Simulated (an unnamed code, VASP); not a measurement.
**Two plane-wave programs on FeIBr**

File INCAR:

```
PREC = Accurate ; ENCUT = 520
EDIFF = 1E-6 ; ISMEAR = -1
SIGMA = 0.02 ; LREAL = F
LASPH = T ; NELM = 80
ALGO = Normal ; ISIF = 2
LWAVE = F ; LCHARG = F
LDIPOL = T ; IDIPOL = 3
DIPOL = 0.5 0.5 0.295 ; GGA = PE
NBANDS = 18
```

File KPOINTS:

```
regular mesh
0
Gamma
  12 12 1
```

POSCAR

```
FeIBr
1.0
    3.6479053595      0.0000000000      0.0000000000
   -1.8239526797      3.1591787119      0.0000000000
    0.0000000000      0.0000000000     30.5051164816
Fe Br I
1 1 1
Direct
    0.3333333333      0.6666666667      0.2906692211
    0.6666666667      0.3333333333      0.3486891758
    0.6666666667      0.3333333333      0.2457390266
```

Input for the unnamed code:

```yaml
crystal:
  lattice:
    - [3.6479053595, 0.0, 0.0]
    - [-1.8239526797, 3.1591787119, 0.0]
    - [0.0, 0.0, 30.5051164816]
  atoms:
    - { symbol: Fe, position: [0.3333333333, 0.6666666667, 0.2906692211] }
    - { symbol: Br, position: [0.6666666667, 0.3333333333, 0.3486891758] }
    - { symbol: I, position: [0.6666666667, 0.3333333333, 0.2457390266] }
  periodic: [true, true, false]
kpoints:
  mp_grid: { grid: [12, 12, 1] }
  band_path:
    path:
      - [0, 0, 0]
      - [0.5, 0, 0]
      - [0.3333333333333, 0.3333333333333, 0]
      - [0, 0, 0]
    npoints: 10
hamiltonian:
  xc: pbe
scf:
  occupations: { method: fermi_dirac, width: 0.02 }
  n_extra_bands: 4
output:
  forces: true
  stress: true
  eigenvalues: true
```

Alike in both runs: task single point; functional PBE; k mesh 12 × 12 × 1; occupations fermi-dirac, width 0.02 eV; no spin polarisation.

```csv
,VASP,unnamed code
version,VASP 6.6.1,unnamed code
potentials or method,"VASP PAW PBE potentials, release 64 (Fe, Br, I)","plane waves, PAW"
plane-wave cutoff (eV),520,420
valence electrons in the cell,22,40
```

VASP gave:

```
rms of the force components (eV/Å) : 0.172
```

Problem. Which values does the unnamed code return?

Solution. rms of the force components (eV/Å): 0.174.

Atom by atom the forces differ by 0.004 eV/Å (rms over components). VASP's potentials hold 22 valence electrons a cell and the unnamed code's 40, so a difference there can come from the potentials and not from the codes.

Spin-orbit coupling is off throughout.

Run times:

- unnamed code: 2.7 s of wall time on 4 threads of an AMD EPYC 9R45 (Zen 5), started by `dft run input.yaml --threads 4 --pin off --max-ram 5529MiB --backend cpu --events-out ev --progress --plain --runs-dir out`.

Each run was timed once on a host shared with other jobs, which can slow it. A time includes anything else that the run computed. The unnamed code was a development build.
